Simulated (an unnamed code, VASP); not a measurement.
# BaF2 in VASP and in the unnamed code

Contents of INCAR:

```
SYSTEM = BaF2
PREC = Accurate ; ENCUT = 600
EDIFF = 1E-7 ; ISMEAR = -1
SIGMA = 0.1 ; LREAL = .False.
LASPH = .True. ; NELM = 120
ALGO = Normal ; ISIF = 3
LWAVE = .False. ; LCHARG = .False.
GGA = PS ; IBRION = 2
NSW = 100 ; EDIFFG = -0.002
GGA_COMPAT = .False. ; NELMIN = 4
```

KPOINTS

```
regular mesh
0
Gamma
  12 12 12
  0 0 0
```

File POSCAR:

```
BaF2
1.0
    0.0000000000      3.1000500000      3.1000500000
    3.1000500000      0.0000000000      3.1000500000
    3.1000500000      3.1000500000      0.0000000000
Ba F
1 2
Direct
    0.0000000000      0.0000000000      0.0000000000
    0.2500000000      0.2500000000      0.2500000000
    0.7500000000      0.7500000000      0.7500000000
```

Input for the unnamed code:

```yaml
crystal:
  lattice:
    - [0.0, 3.10005, 3.10005]
    - [3.10005, 0.0, 3.10005]
    - [3.10005, 3.10005, 0.0]
  atoms:
    - { symbol: Ba, position: [0.0, 0.0, 0.0] }
    - { symbol: F, position: [0.25, 0.25, 0.25] }
    - { symbol: F, position: [0.75, 0.75, 0.75] }
kpoints:
  mp_grid: { grid: [12, 12, 12] }
scf:
  occupations: { method: fermi_dirac, width: 0.1 }
hamiltonian:
  xc: pbesol
  pseudopotentials: { kind: paw }
relax:
  f_tol: 0.002
  max_steps: 80
  cell: {}
output:
  forces: true
  stress: true
  write_density: true
  write_potential: true
  elf: true
  volumetric_format: npy
```

Alike in both runs: task relaxation of cell and atoms; functional PBEsol; k mesh 12 × 12 × 12; occupations fermi-dirac, width 0.1 eV; no spin polarisation.

|  | VASP | unnamed code |
| --- | --- | --- |
| version | VASP 6.6.1 | unnamed code |
| potentials or method | VASP PAW PBE potentials, release 64 (Ba_sv, F) | PAW with the unnamed code's default frozen-core files, scalar-relativistic |
| plane-wave cutoff (eV) | 600 | 420 |
| valence electrons in the cell | 24 | 24 |

|  | VASP | unnamed code | unnamed code less VASP |
| --- | --- | --- | --- |
| gap on the k mesh at the Fermi level, each at its own relaxed structure (eV) | 6.68 | 6.83 | +0.151 |
| relaxed volume (Å³/atom) | 19.63 | 19.27 | -0.362 |
| relaxed length of the cell vector where the two differ most in proportion (Å) | 4.367 | 4.340 | -0.0270 |

VASP's potentials were made for PBE, not for PBEsol.

Neither program's run includes spin-orbit coupling.

Time and hardware:

- unnamed code: 17 s of wall time on 1 thread of an Intel Xeon Platinum 8488C (Sapphire Rapids), started by `dft run input.yaml --threads 1 --pin off --max-ram 3072MiB --backend cpu --events-out ev --progress --plain --runs-dir out`.

Each time is that of a single run on a host shared with other jobs, which can slow it. The unnamed code's time covers its whole relaxation, of 7 steps. The unnamed code was a development build. These times show the scale of the cost.
